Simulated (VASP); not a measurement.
# WS2 in VASP: notebook

WS2 is run at these levels: r2SCAN; tasks: single point, relaxation of the atoms.

All numbers are computed with VASP 6.6.1; they aren't measurements. Logs are shortened: lines on timing, memory, paths and dates and some standing lists are left out, and cuts for length are marked.

## 1. The cell of the first run

The cell holds a slab with vacuum, 3 atoms: a = 3.324 Å, b = 3.324 Å, c = 16.493 Å, α = 90.00°, β = 90.00°, γ = 120.00°.

## 2. Single point, r2SCAN (biaxial strain in the a-b plane: +4.5 %)

The input, POSCAR:

```
WS2
1.0
    3.3242446803      0.0000000000      0.0000000000
   -1.6621223402      2.8788803416      0.0000000000
    0.0000000000      0.0000000000     16.4930700201
W S
1 2
Direct
    0.3333333333      0.6666666667      0.0000000000
    0.6666666667      0.3333333333      0.9081801431
    0.6666666667      0.3333333333      0.0918198569
```

The input, INCAR.step1:

```
PREC = Accurate
ENCUT = 520
ISMEAR = 0
SIGMA = 0.02
LREAL = False
LASPH = True
NELM = 80
NBANDS = 20
GGA = PE
ALGO = Normal
EDIFF = 1E-4
LWAVE = True
LCHARG = False
```

The input, INCAR.step2:

```
PREC = Accurate
ENCUT = 520
EDIFF = 1E-6
ISMEAR = 0
SIGMA = 0.02
LREAL = False
LASPH = True
NELM = 80
ALGO = Normal
ISIF = 2
LWAVE = False
LCHARG = False
METAGGA = R2SCAN
LMIXTAU = True
NBANDS = 20
ISTART = 1
```

The input, KPOINTS:

```
regular mesh
0
Gamma
  12 12 2
```

Potentials or basis: VASP PAW PBE potentials, release 64 (W_sv, S).

Started as:

```bash
cat potpaw_PBE.64/W_sv/POTCAR potpaw_PBE.64/S/POTCAR > POTCAR
cp INCAR.step1 INCAR
mpirun -np 1 vasp_std > vasp.out
cp INCAR.step2 INCAR
mpirun -np 1 vasp_std > vasp.out
```

OUTCAR:

```text
PREC = Accurate
   ENCUT = 520
   EDIFF = 1E-6
   ISMEAR = 0
   LREAL = False
   LASPH = True
   NELM = 80
   ISIF = 2
   METAGGA = R2SCAN
   ISTART = 1

 ion  position               nearest neighbor table
   1  0.333  0.667  0.000-   2 2.44   3 2.44   2 2.44   3 2.44   2 2.44   3 2.44
   2  0.667  0.333  0.908-   1 2.44   1 2.44   1 2.44
   3  0.667  0.333  0.092-   1 2.44   1 2.44   1 2.44

  LATTYP: Found a hexagonal cell.
 ALAT       =     3.3242446803
 C/A-ratio  =     4.9614488722

  Lattice vectors:

 A1 = (   3.3242446803,   0.0000000000,   0.0000000000)
 A2 = (  -1.6621223402,   2.8788803416,   0.0000000000)
 A3 = (   0.0000000000,   0.0000000000,  16.4930700201)

Analysis of symmetry for initial positions (statically):
=====================================================================
 Subroutine PRICEL returns:
 Original cell was already a primitive cell.

 Routine SETGRP: Setting up the symmetry group for a
 hexagonal supercell.

 Subroutine GETGRP returns: Found 12 space group operations
 (whereof 12 operations were pure point group operations)
 out of a pool of 24 trial point group operations.

The static configuration has the point symmetry D_3h.

Analysis of symmetry for dynamics (positions and initial velocities):
=====================================================================
 Subroutine PRICEL returns:
 Original cell was already a primitive cell.

 Routine SETGRP: Setting up the symmetry group for a
 hexagonal supercell.

 Subroutine GETGRP returns: Found 12 space group operations
 (whereof 12 operations were pure point group operations)
 out of a pool of 24 trial point group operations.

The dynamic configuration has the point symmetry D_3h.

 Subroutine INISYM returns: Found 12 space group operations
 (whereof 12 operations are pure point group operations),
 and found     1 'primitive' translations

----------------------------------------------------------------------------------------

                                     Primitive cell

  volume of cell :     157.8404

  direct lattice vectors                    reciprocal lattice vectors
     3.324244680  0.000000000  0.000000000     0.300820215  0.173678632  0.000000000
    -1.662122340  2.878880342  0.000000000     0.000000000  0.347357264  0.000000000
     0.000000000  0.000000000 16.493070020     0.000000000  0.000000000  0.060631526

  length of vectors
     3.324244680  3.324244680 16.493070020     0.347357264  0.347357264  0.060631526

  position of ions in fractional coordinates (direct lattice)
     0.333333333  0.666666667  0.000000000
     0.666666667  0.333333333  0.908180143
     0.666666667  0.333333333  0.091819857

  ion indices of the primitive-cell ions
   primitive index   ion index
                 1           1
                 2           2
                 3           3

----------------------------------------------------------------------------------------

 KPOINTS: regular mesh

Automatic generation of k-mesh.
 Grid dimensions read from file:
 generate k-points for:   12   12    2

 Generating k-lattice:

  Cartesian coordinates                     Fractional coordinates (reciprocal lattice)
     0.025068351  0.014473219  0.000000000     0.083333333 -0.000000000  0.000000000
     0.000000000  0.028946439  0.000000000     0.000000000  0.083333333  0.000000000
     0.000000000  0.000000000  0.030315763     0.000000000  0.000000000  0.500000000

  Length of vectors
     0.028946439  0.028946439  0.030315763

  Shift w.r.t. Gamma in fractional coordinates (k-lattice)
     0.000000000  0.000000000  0.000000000

 Subroutine IBZKPT returns following result:
 ===========================================

 Found     38 irreducible k-points:

 Following reciprocal coordinates:
            Coordinates               Weight
  0.000000  0.000000  0.000000      1.000000
  0.083333  0.000000  0.000000      6.000000
  0.166667  0.000000  0.000000      6.000000
  0.250000  0.000000  0.000000      6.000000
  0.333333 -0.000000  0.000000      6.000000
  0.416667 -0.000000  0.000000      6.000000
[... 16 lines left out ...]
  0.250000  0.000000  0.500000      6.000000
  0.333333 -0.000000  0.500000      6.000000
 [... further k-points ...]
   k-points           NKPTS =     38   k-points in BZ     NKDIM =     38   number of bands    NBANDS=     20
   number of dos      NEDOS =    301   number of ions     NIONS =      3
   total plane-waves  NPLWV =  98784
   dimension x,y,z NGX =    28 NGY =   28 NGZ =  126
   dimension x,y,z NGXF=    56 NGYF=   56 NGZF=  252
   ions per type =               1   2
   NGX,Y,Z   is equivalent  to a cutoff of  14.00, 14.00, 12.70 a.u.
   NGXF,Y,Z  is equivalent  to a cutoff of  28.01, 28.01, 25.40 a.u.
 SYSTEM =  unknown system
   PREC   = accura    normal or accurate (medium, high low for compatibility)
   ISTART =      1    job   : 0-new  1-cont  2-samecut
   ICHARG =      0    charge: 1-file 2-atom 10-const
   ISPIN  =      1    spin polarized calculation?
   LNONCOLLINEAR =      F non collinear calculations
   LSORBIT =      F    spin-orbit coupling
   LASPH  =      T    aspherical Exc in radial PAW
   ENCUT  =  520.0 eV  38.22 Ry    6.18 a.u.   6.18  6.18 30.67*2*pi/ulx,y,z
   NELM   =     80;   NELMIN=  2; NELMDL=  0     # of ELM steps
   EDIFF  = 0.1E-05   stopping-criterion for ELM
   LREAL  =      F    real-space projection
   EDIFFG = 0.1E-04   stopping-criterion for IOM
   NSW    =      0    number of steps for IOM
   IBRION =     -1    ionic relax: 0-MD 1-quasi-New 2-CG
   NFREE  =      0    steps in history (QN), initial steepest desc. (CG)
   ISIF   =      2    stress and relaxation
   ISYM   =      2    0-nonsym 1-usesym 2-fastsym
   POTIM  = 0.5000    time-step for ionic-motion
   TEBEG  =    0.0;   TEEND  =   0.0 temperature during run
   PSTRESS=    0.0 pullay stress
   NELECT =      26.0000    total number of electrons
   NUPDOWN=      -1.0000    fix difference up-down
   EMIN   =  10.00;   EMAX   =-10.00  energy-range for DOS
   EFERMI =   0.00;   METHOD = LEGACY
   ISMEAR =     0;   SIGMA  =   0.02  broadening in eV -4-tet -1-fermi 0-gaus
   EFERMI_NEDOS =   21; number of points for ismear=-14 and -15
   IALGO  =     38    algorithm
   IMIX   =      4    mixing-type and parameters
     AMIX     =   0.40;   BMIX     =  1.00
     AMIX_MAG =   1.60;   BMIX_MAG =  1.00
  volume/ion in A,a.u.               =      52.61       355.05
  Fermi-wavevector in a.u.,A,eV,Ry     =   0.897415  1.695868 10.957498  0.805353
  Thomas-Fermi vector in A             =   2.019996
   LORBIT       =      0    0 simple, 1 ext, 2 COOP (PROOUT), +10 PAW based schemes
   METAGGA = R2SCAN    functional components
   LHFCALC =     F    Hartree Fock is set to
   AEXX    =    0.0000 exact exchange contribution
   IVDW    =     0    specifies the selected vdW correction
   LEPSILON=     F    determine dielectric tensor
   LRPA    =     F    only Hartree local field effects (RPA)
 non-spin polarized calculation
 Gauss-broadening in eV      SIGMA  =   0.02
  energy-cutoff  :      520.00
  volume of cell :      157.84
 maximum number of plane-waves:      4278
 NGX is ok and might be reduce to    28
   NGX = 13   NGY = 13   NGZ = 61

 number of electron      26.0000001 magnetization

 Free energy of the ion-electron system (eV)
  ---------------------------------------------------
  ext. energy  EPLUGINS =         0.00000000
  ---------------------------------------------------
  free energy    TOTEN  =       -69.85198885 eV

  energy without entropy =      -69.85198885  energy(sigma->0) =      -69.85198885

 E-fermi :  -1.0210     XC(G=0):  -4.4877

 val. band max:       -1.2778242274   @ k =   0.0000   0.0000   0.5000
 cond. band min:      -0.4230662238   @ k =   0.3333   0.3333   0.0000
 fundamental gap:      0.8547580036
 Fermi energy:        -1.0209508215

 k-point     1 :       0.0000    0.0000    0.0000
  band No.  band energies     occupation
      1     -77.8899      2.00000
      2     -41.3758      2.00000
      3     -41.3605      2.00000
      4     -41.3605      2.00000
      5     -16.8483      2.00000
      6     -15.0645      2.00000
[... 12 lines left out ...]
     19       4.2975      0.00000
     20       4.6580      0.00000

 k-point     2 :       0.0833    0.0000    0.0000
  band No.  band energies     occupation
      1     -77.8892      2.00000
      2     -41.3758      2.00000
      3     -41.3730      2.00000
      4     -41.3641      2.00000
      5     -16.7489      2.00000
      6     -15.0341      2.00000
[... 12 lines left out ...]
     19       4.4627      0.00000
     20       4.7825      0.00000

 k-point     3 :       0.1667    0.0000    0.0000
  band No.  band energies     occupation
      1     -77.8873      2.00000
      2     -41.4174      2.00000
      3     -41.3738      2.00000
      4     -41.3655      2.00000
      5     -16.4673      2.00000
      6     -14.9485      2.00000
[... 12 lines left out ...]
     19       5.1101      0.00000
     20       5.1406      0.00000

 k-point     4 :       0.2500    0.0000    0.0000
  band No.  band energies     occupation
      1     -77.8848      2.00000
      2     -41.4737      2.00000
      3     -41.3872      2.00000
      4     -41.3552      2.00000
      5     -16.0545      2.00000
      6     -14.8246      2.00000
[... 12 lines left out ...]
     19       5.6937      0.00000
     20       5.9219      0.00000

 k-point     5 :       0.3333   -0.0000    0.0000
  band No.  band energies     occupation
      1     -77.8823      2.00000
      2     -41.5295      2.00000
      3     -41.4005      2.00000
      4     -41.3449      2.00000
      5     -15.5993      2.00000
      6     -14.6914      2.00000
[... 12 lines left out ...]
     19       5.9965      0.00000
     20       6.2971      0.00000

 k-point     6 :       0.4167   -0.0000    0.0000
  band No.  band energies     occupation
      1     -77.8805      2.00000
      2     -41.5699      2.00000
      3     -41.4102      2.00000
      4     -41.3374      2.00000
      5     -15.2293      2.00000
      6     -14.5868      2.00000
[... 12 lines left out ...]
     19       6.4810      0.00000
     20       6.5299      0.00000

 k-point     7 :       0.5000    0.0000    0.0000
  band No.  band energies     occupation
      1     -77.8798      2.00000
      2     -41.5847      2.00000
      3     -41.4138      2.00000
      4     -41.3346      2.00000
      5     -15.0838      2.00000
      6     -14.5468      2.00000
[... 12 lines left out ...]
     19       6.4908      0.00000
     20       6.8228      0.00000
[... 277 lines left out ...]
 k-point    20 :       0.0000    0.0000    0.5000
  band No.  band energies     occupation
      1     -77.8899      2.00000
      2     -41.3758      2.00000
      3     -41.3605      2.00000
      4     -41.3605      2.00000
      5     -16.8483      2.00000
      6     -15.0645      2.00000
[... 12 lines left out ...]
     19       4.2733      0.00000
     20       4.6497      0.00000

 k-point    21 :       0.0833    0.0000    0.5000
  band No.  band energies     occupation
      1     -77.8892      2.00000
      2     -41.3758      2.00000
      3     -41.3730      2.00000
      4     -41.3640      2.00000
      5     -16.7489      2.00000
      6     -15.0341      2.00000
[... 12 lines left out ...]
     19       4.3992      0.00000
     20       4.8216      0.00000

 k-point    22 :       0.1667    0.0000    0.5000
  band No.  band energies     occupation
      1     -77.8873      2.00000
      2     -41.4174      2.00000
      3     -41.3738      2.00000
      4     -41.3655      2.00000
      5     -16.4673      2.00000
      6     -14.9485      2.00000
[... 12 lines left out ...]
     19       4.7698      0.00000
     20       5.4180      0.00000

 k-point    23 :       0.2500    0.0000    0.5000
  band No.  band energies     occupation
      1     -77.8848      2.00000
      2     -41.4737      2.00000
      3     -41.3872      2.00000
      4     -41.3552      2.00000
      5     -16.0545      2.00000
      6     -14.8246      2.00000
[... 12 lines left out ...]
     19       5.3667      0.00000
     20       6.1763      0.00000

 k-point    24 :       0.3333   -0.0000    0.5000
  band No.  band energies     occupation
      1     -77.8823      2.00000
      2     -41.5295      2.00000
      3     -41.4005      2.00000
      4     -41.3449      2.00000
      5     -15.5993      2.00000
      6     -14.6914      2.00000
[... 12 lines left out ...]
     19       6.0995      0.00000
     20       6.1148      0.00000

 [... further k-points ...]

------------------------ aborting loop because EDIFF is reached ----------------------------------------

  FORCE on cell =-STRESS in cart. coord.  units (eV):
  Direction    XX          YY          ZZ          XY          YZ          ZX
  --------------------------------------------------------------------------------------
  -------------------------------------------------------------------------------------
  Total       -4.2902757     -4.2902757      0.0097044      0.0000000      0.0000000      0.0000000
  in kB      -43.5489500    -43.5489500      0.0985053      0.0000000      0.0000000      0.0000000
  external PRESSURE =     -28.9997982 kB  Pullay stress =       0.0000000 kB

 VOLUME and BASIS-vectors are now :
 -----------------------------------------------------------------------------
  energy-cutoff  :      520.00
  volume of cell :      157.84
      direct lattice vectors                 reciprocal lattice vectors
     3.324244680  0.000000000  0.000000000     0.300820215  0.173678632  0.000000000
    -1.662122340  2.878880342  0.000000000     0.000000000  0.347357264  0.000000000
     0.000000000  0.000000000 16.493070020     0.000000000  0.000000000  0.060631526

 POSITION                                       TOTAL-FORCE (eV/Angst)
 -----------------------------------------------------------------------------------
     -0.00000      1.91925      0.00000         0.000000      0.000000      0.000000
      1.66212      0.95963     14.97868        -0.000000      0.000000     -0.010920
      1.66212      0.95963      1.51439        -0.000000      0.000000      0.010920
 -----------------------------------------------------------------------------------
    total drift:                               -0.000000      0.000000     -0.000000

  FREE ENERGIE OF THE ION-ELECTRON SYSTEM (eV)
  ---------------------------------------------------
  free  energy   TOTEN  =       -69.8519888506 eV

  energy  without entropy=      -69.8519888506  energy(sigma->0) =      -69.85198885
```

Run time: 5 min. Hardware: 1 thread of Intel Xeon 6975P-C (Granite Rapids), shared host; peak memory 0.4 GiB.

What came out:

| Quantity | Value |
| --- | --- |
| Free energy | -69.8520 eV |
| Largest force | 0.011 eV/Å |
| Band gap on the k mesh | 0.85 eV (least direct gap 1.41 eV) |

Forces in eV/Å, atoms in the order of the input:
```
W    0.000  0.000  0.000
S    0.000  0.000 -0.011
S    0.000  0.000  0.011
```

Caveat: the cell differs from its parent crystal (biaxial strain in the a-b plane: +4.5 %); there is no dipole correction, which matters where the two faces differ; the PAW data sets were made with another functional, which shifts forces and pressure a little; spin-orbit coupling is left out, which moves the levels of the heavy elements.

## 3. Relaxation of the atoms, r2SCAN (strain along c alone, the other axes held: -1.5 %)

The input, POSCAR:

```
WS2
1.0
    3.1810953945      0.0000000000      0.0000000000
   -1.5905476972      2.7549094235      0.0000000000
    0.0000000000      0.0000000000     16.6964788478
W S
1 2
Direct
    0.3333333333      0.6666666667      0.0000000000
    0.6666666667      0.3333333333      0.9080224898
    0.6666666667      0.3333333333      0.0919775102
```

The input, INCAR.step1:

```
SYSTEM = WS2
PREC = Accurate
ENCUT = 520
ISMEAR = 0
SIGMA = 0.02
LREAL = .FALSE.
LASPH = .TRUE.
NELM = 80
GGA = PE
ALGO = Normal
EDIFF = 1E-4
LWAVE = .TRUE.
LCHARG = .FALSE.
KPAR = 4
```

The input, INCAR.step2:

```
SYSTEM = WS2
PREC = Accurate
ENCUT = 520
EDIFF = 1E-6
ISMEAR = 0
SIGMA = 0.02
LREAL = .FALSE.
LASPH = .TRUE.
NELM = 80
ALGO = Normal
ISIF = 2
LWAVE = .FALSE.
LCHARG = .FALSE.
METAGGA = R2SCAN
LMIXTAU = .TRUE.
IBRION = 2
NSW = 60
EDIFFG = -0.008
ISTART = 1
KPAR = 4
```

The input, KPOINTS:

```
Automatic mesh
0
G
  12 12 2
  0 0 0
```

Potentials or basis: VASP PAW PBE potentials, release 64 (W_sv, S).

Started as:

```bash
cat potpaw_PBE.64/W_sv/POTCAR potpaw_PBE.64/S/POTCAR > POTCAR
cp INCAR.step1 INCAR
mpirun -np 4 vasp_std > vasp.out
cp INCAR.step2 INCAR
mpirun -np 4 vasp_std > vasp.out
```

It took 2.8 min on 4 MPI ranks of Oxide Virtual Turin-like, shared host; peak memory 0.31 GiB.

Results (log left out):

| Quantity | Value |
| --- | --- |
| Free energy | -70.0409 eV |
| Energy gained by relaxing | 4.2 meV/atom |
| Ionic steps | 3 |
| Band gap on the k mesh | 1.92 eV (least direct gap 1.93 eV) |

The path:
```
step  energy change (eV)  largest force (eV/Å)  pressure (GPa)
   1              0.0000                0.5261            1.04
   2             -0.0127                0.0176           -0.01
   3             -0.0127                0.0002            0.03
```

Final structure:
```cif
data_structure
_symmetry_space_group_name_H-M 'P 1'
_symmetry_Int_Tables_number 1
_cell_length_a 3.1811
_cell_length_b 3.1811
_cell_length_c 16.6965
_cell_angle_alpha 90.000
_cell_angle_beta 90.000
_cell_angle_gamma 120.000
_cell_volume 146.32
loop_
_atom_site_label
_atom_site_type_symbol
_atom_site_fract_x
_atom_site_fract_y
_atom_site_fract_z
_atom_site_occupancy
W1 W 0.33333 0.66667 0.00000 1
S1 S 0.66667 0.33333 0.90655 1
S2 S 0.66667 0.33333 0.09345 1
```

Levels at points of the mesh, in eV from the valence-band top:
| k point | band 9 | band 10 | band 11 | band 12 | band 13 | band 14 | band 15 | band 16 | band 17 |
| --- | --- | --- | --- | --- | --- | --- | --- | --- | --- |
| (0.00, 0.00, 0.00) | -3.06 | -2.22 | -1.77 | -1.77 | 0.00 | 3.08 | 3.08 | 3.23 | 3.23 |
| (0.50, 0.00, 0.00) | -4.64 | -3.63 | -2.27 | -1.42 | -0.98 | 3.01 | 3.47 | 4.42 | 5.01 |
| (0.00, 0.00, 0.50) | -3.06 | -2.22 | -1.77 | -1.77 | 0.00 | 3.08 | 3.08 | 3.23 | 3.23 |
| (0.50, 0.00, 0.50) | -4.64 | -3.63 | -2.27 | -1.42 | -0.98 | 3.01 | 3.47 | 4.42 | 5.01 |

Caveat: the cell differs from its parent crystal (strain along c alone, the other axes held: -1.5 %); there is no dipole correction, which matters where the two faces differ; the PAW data sets were made with another functional, which shifts forces and pressure a little; spin-orbit coupling is left out, which moves the levels of the heavy elements.
